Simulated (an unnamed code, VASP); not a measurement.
**One calculation of SiRu, two programs**

```
Ru Si
1.0
     2.87671    0.00000    0.00000
     0.00000    2.87671    0.00000
     0.00000    0.00000    2.87671
Ru Si
1 1
Cartesian
  0.0000 0.0000 0.0000
  1.4384 1.4384 1.4384
```

Alike in both runs: task single point; functional PBE; k mesh 9 × 9 × 9; occupations fermi-dirac, width 0.05 eV; no spin polarisation.

|  | VASP | unnamed code |
| --- | --- | --- |
| version | VASP 6.6.1 | unnamed code |
| potentials or method | VASP PAW PBE potentials, release 64 (Ru_pv, Si) | unnamed-code PAW soft_1 |
| plane-wave cutoff (eV) | 500 | 420 |
| valence electrons in the cell | 18 | 20 |

|  | VASP | unnamed code | unnamed code less VASP |
| --- | --- | --- | --- |
| gap on the k mesh at the Fermi level (eV) | none | none | - |
| pressure (GPa) | 18.5 | 18.5 | -0.03 |

A gap of «none» marks a metal or a gap that the smearing closes. VASP's potentials hold 18 valence electrons a cell and the unnamed code's 20, so a difference there can come from the potentials and not from the codes.

Time and hardware:

- unnamed code: 0.78 s of wall time on 1 thread of an Intel Xeon at 2.3 GHz, started by `dft run input.yaml --threads 1 --pin off --max-ram 3584MiB --backend cpu --events-out ev --progress --plain --runs-dir out`.

Each run was timed once on a shared host, so it is rough. A run may also have computed things that aren't shown. The unnamed code was a development build.
